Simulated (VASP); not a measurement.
A run of VASP 6.6.1 is set up as follows.

File INCAR:

```
SYSTEM = Li2O
PREC = Accurate ; ENCUT = 750
EDIFF = 1E-6 ; ISMEAR = 0
SIGMA = 0.15 ; LREAL = .FALSE.
LASPH = .TRUE. ; NELM = 120
ALGO = Normal ; ISIF = 2
LWAVE = .FALSE. ; LCHARG = .TRUE.
GGA = PE ; LELF = .TRUE.
LVHAR = .TRUE. ; NBANDS = 13
GGA_COMPAT = .FALSE.
```

KPOINTS

```
Automatic mesh
0
G
  6 6 4
  0 0 0
```

File POSCAR:

```
Li2O
1.0
    3.1066105457      0.0000000000      0.0000000000
   -1.5533052729      2.6904036523      0.0000000000
    0.0000000000      0.0000000000      4.0291650688
Li O
2 1
Direct
    0.6666666667      0.3333333333      0.3333504532
    0.3333333333      0.6666666667      0.6666495468
    0.0000000000      0.0000000000      0.5000000000
```

Potentials or basis: VASP PAW PBE potentials, release 64 (Li_sv, O).

Run with:

```sh
$ cat potpaw_PBE.64/Li_sv/POTCAR potpaw_PBE.64/O/POTCAR > POTCAR
$ mpirun -np 1 vasp_std > vasp.out
```

(1) Predict the band gap on the k mesh.

(2) Estimate the pressure.

## Answers

(1) 1.91 eV (least direct gap 1.94 eV).

(2) 0.1 GPa.

The PBE single point behind this (3 atoms in its input) took 25 s on one MPI rank of Intel Xeon 8259CL. The host was shared with other jobs, which can slow a run.
